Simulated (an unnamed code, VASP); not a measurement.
# NaHfO in VASP and in the unnamed code

```
Na Hf O
1.0
     3.16531    0.00000    0.00000
     0.00000    5.44073    0.00000
     0.00000    0.00000    6.50055
Na Hf O
2 2 2
Direct
  0.50000 0.00000 0.28363
  0.00000 0.50000 0.48803
  0.00000 0.00000 0.82336
  0.50000 0.50000 0.95854
  0.50000 0.76021 0.72334
  0.50000 0.23979 0.72334
```

Change from the starting cell: the structure that the rattled cell fell into.

Alike in both runs: functional PBE; k mesh 12 × 8 × 6; occupations gaussian, width 0.1 eV; no spin polarisation.

The unnamed code relaxed the structure, and its values are those at the end. VASP's run is a single point on that final structure, the one shown.

|  | VASP | unnamed code |
| --- | --- | --- |
| version | VASP 6.6.1 | unnamed code |
| potentials or method | VASP PAW PBE potentials, release 64 (Na_pv, Hf_pv, O) | scalar-relativistic, plane waves, PAW |
| plane-wave cutoff (eV) | 520 | 420 |
| valence electrons in the cell | 46 | 82 |

VASP gave:

| Property | Result |
| --- | --- |
| gap on the k mesh at the Fermi level (eV) | none |
| pressure (GPa) | -0.8 |
| rms of the force components (eV/Å) | 0.071 |

**Question.** What did the unnamed code give for the same quantities?

**Answer.** gap on the k mesh at the Fermi level (eV): none; pressure (GPa): 0.0; rms of the force components (eV/Å): 0.002.

A gap of «none» marks a metal or a gap that the smearing closes. VASP's potentials hold 46 valence electrons a cell and the unnamed code's 82, so a difference there can come from the potentials and not from the codes.

Neither program's run includes spin-orbit coupling.

Cost of the runs:

- unnamed code: 208 s of wall time on 1 thread of an Intel Xeon Gold 6455B (Sapphire Rapids), started by `dft run input.yaml --threads 1 --pin off --max-ram 2560MiB --backend cpu --events-out ev --progress --plain --runs-dir out`.

Each run was timed once on a host shared with other jobs, which can slow it. The unnamed code's time covers its whole relaxation, of 6 steps. The unnamed code was a development build. These times show the scale of the cost.
